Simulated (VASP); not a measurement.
# Mo3N2 (Pm-3m) in VASP: notebook

Mo3N2 is run at these levels: PBE; tasks: relaxation of cell and atoms.

All numbers are computed with VASP 6.6.1; they aren't measurements. Logs are shortened: lines on timing, memory, paths and dates and some standing lists are left out, and cuts for length are marked.

## Step 1: The cell of the first run

It takes space group Pm-3m (No. 221, cubic). The conventional cell has a = 4.033 Å, b = 4.033 Å, c = 4.033 Å, α = 90.00°, β = 90.00°, γ = 90.00°. Within 2.7 Å of Mo (site symmetry 4/mmm) lie 2 N at 2.02 Å. N (site symmetry m-3m) has 12 Mo at 2.85 Å and 8 N at 3.49 Å within 3.8 Å. Within 2.7 Å of N (site symmetry m-3m) lie 6 Mo at 2.02 Å.

The cell was generated, and may not be a known phase.

## Step 2: Relaxation of cell and atoms, PBE

The input, INCAR:

```
SYSTEM = Mo3N2
PREC = Accurate
ENCUT = 600
EDIFF = 1E-6
ISMEAR = 0
SIGMA = 0.1
LREAL = .False.
LASPH = .True.
NELM = 100
ALGO = Fast
ISIF = 3
LWAVE = .False.
LCHARG = .False.
GGA = PE
IBRION = 2
NSW = 100
EDIFFG = -0.01
```

The input, KPOINTS:

```
Automatic mesh
0
Gamma
  10 10 10
  0 0 0
```

The input, POSCAR:

```
Mo3N2
1.0
    4.0331124085      0.0000000000      0.0000000000
    0.0000000000      4.0331124085      0.0000000000
    0.0000000000      0.0000000000      4.0331124085
Mo N
3 2
Direct
    0.5000000000      0.0000000000      0.0000000000
    0.0000000000      0.5000000000      0.0000000000
    0.0000000000      0.0000000000      0.5000000000
    0.5000000000      0.5000000000      0.5000000000
    0.0000000000      0.0000000000      0.0000000000
```

Potentials or basis: VASP PAW PBE potentials, release 64 (Mo_sv, N).

Command:

```bash
$ cat potpaw_PBE.64/Mo_sv/POTCAR potpaw_PBE.64/N/POTCAR > POTCAR
$ mpirun -np 1 vasp_std > vasp.out
```

OUTCAR:

```text
SYSTEM = Mo3N2
   PREC = Accurate
   ENCUT = 600
   EDIFF = 1E-6
   ISMEAR = 0
   LREAL = .False.
   LASPH = .True.
   NELM = 100
   ISIF = 3
   GGA = PE
   IBRION = 2
   NSW = 100
   EDIFFG = -0.01

 ion  position               nearest neighbor table
   1  0.500  0.000  0.000-   5 2.02   5 2.02   2 2.85   3 2.85   2 2.85   2 2.85   3 2.85   3 2.85
                             3 2.85   2 2.85
   2  0.000  0.500  0.000-   5 2.02   5 2.02   1 2.85   3 2.85   1 2.85   3 2.85   3 2.85   3 2.85
                             1 2.85   1 2.85
   3  0.000  0.000  0.500-   5 2.02   5 2.02   1 2.85   1 2.85   2 2.85   2 2.85   2 2.85   2 2.85
                             1 2.85   1 2.85
   4  0.500  0.500  0.500-
   5  0.000  0.000  0.000-   1 2.02   2 2.02   3 2.02   3 2.02   2 2.02   1 2.02

  LATTYP: Found a simple cubic cell.
 ALAT       =     4.0331124085

  Lattice vectors:

 A1 = (   4.0331124085,   0.0000000000,   0.0000000000)
 A2 = (   0.0000000000,   4.0331124085,   0.0000000000)
 A3 = (   0.0000000000,   0.0000000000,   4.0331124085)

Analysis of symmetry for initial positions (statically):
=====================================================================
 Subroutine PRICEL returns:
 Original cell was already a primitive cell.

 Routine SETGRP: Setting up the symmetry group for a
 simple cubic supercell.

 Subroutine GETGRP returns: Found 48 space group operations
 (whereof 48 operations were pure point group operations)
 out of a pool of 48 trial point group operations.

The static configuration has the point symmetry O_h .

Analysis of symmetry for dynamics (positions and initial velocities):
=====================================================================
 Subroutine PRICEL returns:
 Original cell was already a primitive cell.

 Routine SETGRP: Setting up the symmetry group for a
 simple cubic supercell.

 Subroutine GETGRP returns: Found 48 space group operations
 (whereof 48 operations were pure point group operations)
 out of a pool of 48 trial point group operations.

The dynamic configuration has the point symmetry O_h .

 Subroutine INISYM returns: Found 48 space group operations
 (whereof 48 operations are pure point group operations),
 and found     1 'primitive' translations

----------------------------------------------------------------------------------------

                                     Primitive cell

  volume of cell :      65.6026

  direct lattice vectors                    reciprocal lattice vectors
[... 105 lines left out ...]
   NUPDOWN=      -1.0000    fix difference up-down
   EMIN   =  10.00;   EMAX   =-10.00  energy-range for DOS
   EFERMI =   0.00;   METHOD = LEGACY
   ISMEAR =     0;   SIGMA  =   0.10  broadening in eV -4-tet -1-fermi 0-gaus
   EFERMI_NEDOS =   21; number of points for ismear=-14 and -15
   IALGO  =     68    algorithm
   IMIX   =      4    mixing-type and parameters
     AMIX     =   0.40;   BMIX     =  1.00
     AMIX_MAG =   1.60;   BMIX_MAG =  1.00
  volume/ion in A,a.u.               =      13.12        88.54
  Fermi-wavevector in a.u.,A,eV,Ry     =   1.515080  2.863086 31.231738  2.295468
  Thomas-Fermi vector in A             =   2.624652
   LORBIT       =      0    0 simple, 1 ext, 2 COOP (PROOUT), +10 PAW based schemes
   GGA     = PE    functional components
   LHFCALC =     F    Hartree Fock is set to
   AEXX    =    0.0000 exact exchange contribution
   IVDW    =     0    specifies the selected vdW correction
   LEPSILON=     F    determine dielectric tensor
   LRPA    =     F    only Hartree local field effects (RPA)
 conjugate gradient relaxation of ions
 non-spin polarized calculation
 RMM-DIIS sequential band-by-band and
 Gauss-broadening in eV      SIGMA  =   0.10
  energy-cutoff  :      600.00
  volume of cell :       65.60
 maximum number of plane-waves:      2272
   NGX = 17   NGY = 17   NGZ = 17

--------------------------------------- Ionic step        1  -------------------------------------------

 number of electron      52.0000019 magnetization

 Free energy of the ion-electron system (eV)
  ---------------------------------------------------
  ext. energy  EPLUGINS =         0.00000000
  ---------------------------------------------------
  free energy    TOTEN  =       -45.32246463 eV

  energy without entropy =      -45.31277595  energy(sigma->0) =      -45.31762029

------------------------ aborting loop because EDIFF is reached ----------------------------------------

  FORCE on cell =-STRESS in cart. coord.  units (eV):
  Direction    XX          YY          ZZ          XY          YZ          ZX
  --------------------------------------------------------------------------------------
  -------------------------------------------------------------------------------------
  Total       -0.0562142     -0.0562142     -0.0562142      0.0000000      0.0000000     -0.0000000
  in kB       -1.3728890     -1.3728890     -1.3728890      0.0000000      0.0000000     -0.0000000
  external PRESSURE =      -1.3728890 kB  Pullay stress =       0.0000000 kB
[... 65 lines left out ...]
--------------------------------------- Ionic step        3  -------------------------------------------

 number of electron      52.0000019 magnetization

 Free energy of the ion-electron system (eV)
  ---------------------------------------------------
  ext. energy  EPLUGINS =         0.00000000
  ---------------------------------------------------
  free energy    TOTEN  =       -45.32248238 eV

  energy without entropy =      -45.31279058  energy(sigma->0) =      -45.31763648

 E-fermi :  10.1762     XC(G=0): -12.6682

 val. band max:       10.1086186275   @ k =   0.4000   0.2000   0.1000
 cond. band min:      10.1831166938   @ k =   0.4000   0.4000   0.1000
 fundamental gap:      0.0744980663
 Fermi energy:        10.1762463094

 k-point     1 :       0.0000    0.0000    0.0000
  band No.  band energies     occupation
      1     -51.2501      2.00000
      2     -51.0290      2.00000
      3     -51.0290      2.00000
      4     -25.8067      2.00000
      5     -25.8067      2.00000
      6     -25.8067      2.00000
[... 805 lines left out ...]
     30      11.8070      0.00000
     31      12.0649      0.00000

 [... further k-points ...]

------------------------ aborting loop because EDIFF is reached ----------------------------------------

  FORCE on cell =-STRESS in cart. coord.  units (eV):
  Direction    XX          YY          ZZ          XY          YZ          ZX
  --------------------------------------------------------------------------------------
  -------------------------------------------------------------------------------------
  Total       -0.0046596     -0.0046596     -0.0046596      0.0000000      0.0000000     -0.0000000
  in kB       -0.1138664     -0.1138664     -0.1138664      0.0000000      0.0000000     -0.0000000
  external PRESSURE =      -0.1138664 kB  Pullay stress =       0.0000000 kB
[... 20 lines left out ...]
  FREE ENERGIE OF THE ION-ELECTRON SYSTEM (eV)
  ---------------------------------------------------
  free  energy   TOTEN  =       -45.3224823768 eV

  energy  without entropy=      -45.3127905777  energy(sigma->0) =      -45.31763648

 reached required accuracy - stopping structural energy minimisation
```

Run time: 7 min. Hardware: 1 thread of Oxide Virtual Turin-like, shared host; peak memory 0.23 GiB.

Results:

```
Free energy                           : -45.3225 eV
Relaxed volume                        : 13.11 Å³/atom
Relaxed cell                          : a = 4.032 Å, b = 4.032 Å, c = 4.032 Å, α = 90.00°, β = 90.00°, γ = 90.00°
Space group after relaxing (to 0.1 Å) : Pm-3m (No. 221)
Energy gained by relaxing             : 0.0 meV/atom
Ionic steps                           : 3
Pressure after relaxing               : 0.0 GPa
Band gap on the k mesh                : zero (bands 26 and 27 overlap by 1.80 eV)
```

Final structure:
```
Mo N
1.0
     4.03231    0.00000    0.00000
     0.00000    4.03231    0.00000
     0.00000    0.00000    4.03231
Mo N
3 2
Direct
  0.50000 0.00000 0.00000
  0.00000 0.50000 0.00000
  0.00000 0.00000 0.50000
  0.50000 0.50000 0.50000
  0.00000 0.00000 0.00000
```

Levels at points of the mesh, in eV from the Fermi level:
| k point | band 23 | band 24 | band 25 | band 26 | band 27 | band 28 | band 29 | band 30 |
| --- | --- | --- | --- | --- | --- | --- | --- | --- |
| (0.00, 0.00, 0.00) | -2.23 | -2.07 | -2.07 | -2.07 | 0.55 | 0.55 | 0.55 | 1.19 |
| (0.50, 0.00, 0.00) | -1.03 | -0.54 | -0.54 | -0.42 | -0.25 | 0.90 | 1.45 | 1.46 |
| (0.50, 0.50, 0.00) | -1.36 | -1.36 | -0.15 | 0.13 | 0.78 | 0.79 | 1.59 | 1.72 |
| (0.50, 0.50, 0.50) | -1.46 | -1.46 | -1.46 | -1.46 | -1.46 | 1.38 | 1.38 | 3.13 |

## Step 3: Relaxation of cell and atoms, PBE, collinear spin

This run uses another cell than the first one, of 14.96 Å³/atom.

The input, INCAR:

```
SYSTEM = Mo3N2
  PREC = Accurate
  ENCUT = 600
  EDIFF = 1E-7
  ISMEAR = 0
  SIGMA = 0.1
  LREAL = .False.
  LASPH = .True.
  NELM = 150
  ALGO = Normal
  ISIF = 3
  LWAVE = .False.
  LCHARG = .False.
  ISPIN = 2
  MAGMOM = 1 1 1 0 0
  LORBIT = 11
  LMAXMIX = 4
  GGA = PE
  IBRION = 2
  NSW = 90
  EDIFFG = -0.04
```

The input, KPOINTS:

```
regular mesh
0
Gamma
  4 4 4
  0 0 0
```

Edit POSCAR of step 2 so:

```diff
@@ -2,5 +2,5 @@
 1.0
-    4.0331124085      0.0000000000      0.0000000000
-    0.0000000000      4.0331124085      0.0000000000
-    0.0000000000      0.0000000000      4.0331124085
+    4.2135579600      0.0000000000      0.0000000000
+    0.0000000000      4.2135579600      0.0000000000
+    0.0000000000      0.0000000000      4.2135579600
 Mo N
```

Potentials or basis: VASP PAW PBE potentials, release 64 (Mo_sv, N).

Command:

```bash
$ cat potpaw_PBE.64/Mo_sv/POTCAR potpaw_PBE.64/N/POTCAR > POTCAR
$ mpirun -np 1 vasp_std > vasp.out
```

Run time: 6.2 min. Hardware: 1 thread of Oxide Virtual Turin-like, shared host; peak memory 0.23 GiB.

It converged, with:

| Quantity | Value |
| --- | --- |
| Free energy | -45.3427 eV |
| Relaxed volume | 13.15 Å³/atom |
| Relaxed cell | a = 4.036 Å, b = 4.036 Å, c = 4.036 Å, α = 90.00°, β = 90.00°, γ = 90.00° |
| Space group after relaxing (to 0.1 Å) | Pm-3m (No. 221) |
| Energy gained by relaxing | 156.7 meV/atom |
| Ionic steps | 4 |
| Pressure after relaxing | -0.5 GPa |
| Band gap on the k mesh | zero (filled and empty bands overlap) |
| Net moment | 0.00 μB per cell |
| Valence electrons inside the program's atomic spheres | Mo 12.44; N 3.34, 3.87 |

The path:
```csv
step,energy change (eV),largest force (eV/Å),pressure (GPa),volume (Å³)
1,0.0000,0.0000,-24.18,74.81
2,1.8884,0.0000,80.47,52.92
3,-0.7796,0.0000,-2.17,66.19
4,-0.7834,0.0000,-0.47,65.73
```

Final structure:
```cif
data_structure
_symmetry_space_group_name_H-M 'P 1'
_symmetry_Int_Tables_number 1
_cell_length_a 4.0357
_cell_length_b 4.0357
_cell_length_c 4.0357
_cell_angle_alpha 90.000
_cell_angle_beta 90.000
_cell_angle_gamma 90.000
_cell_volume 65.73
loop_
_atom_site_label
_atom_site_type_symbol
_atom_site_fract_x
_atom_site_fract_y
_atom_site_fract_z
_atom_site_occupancy
Mo1 Mo 0.50000 0.00000 0.00000 1
Mo2 Mo 0.00000 0.50000 0.00000 1
Mo3 Mo 0.00000 0.00000 0.50000 1
N1 N 0.50000 0.50000 0.50000 1
N2 N 0.00000 0.00000 0.00000 1
```

Levels at points of the mesh, in eV from the Fermi level:
Spin up:
```csv
k point,band 22,band 23,band 24,band 25,band 26,band 27,band 28,band 29,band 30,band 31
"(0.00, 0.00, 0.00)",-3.33,-2.31,-2.10,-2.10,-2.10,0.46,0.46,0.46,1.09,1.09
"(0.50, 0.00, 0.00)",-1.63,-1.10,-0.62,-0.62,-0.50,-0.33,0.81,1.35,1.36,1.36
"(0.50, 0.50, 0.00)",-1.57,-1.44,-1.44,-0.23,0.05,0.69,0.69,1.49,1.65,1.65
"(0.50, 0.50, 0.50)",-1.55,-1.55,-1.55,-1.54,-1.54,-1.54,1.30,1.30,3.03,3.03
```
Spin down:
```
           k point  band 22  band 23  band 24  band 25  band 26  band 27  band 28  band 29  band 30  band 31
(0.00, 0.00, 0.00)    -3.33    -2.31    -2.10    -2.10    -2.10     0.46     0.46     0.46     1.09     1.09
(0.50, 0.00, 0.00)    -1.63    -1.10    -0.62    -0.62    -0.50    -0.33     0.81     1.35     1.36     1.36
(0.50, 0.50, 0.00)    -1.57    -1.44    -1.44    -0.23     0.05     0.69     0.69     1.49     1.65     1.65
(0.50, 0.50, 0.50)    -1.55    -1.55    -1.55    -1.54    -1.54    -1.54     1.30     1.30     3.03     3.03
```

Caveat: the k points lie up to 0.39 Å⁻¹ apart in the final cell, too coarse for converged energies and pressures of a metal.

The gap in the log of VASP goes by the Fermi energy; the results here count the filled bands.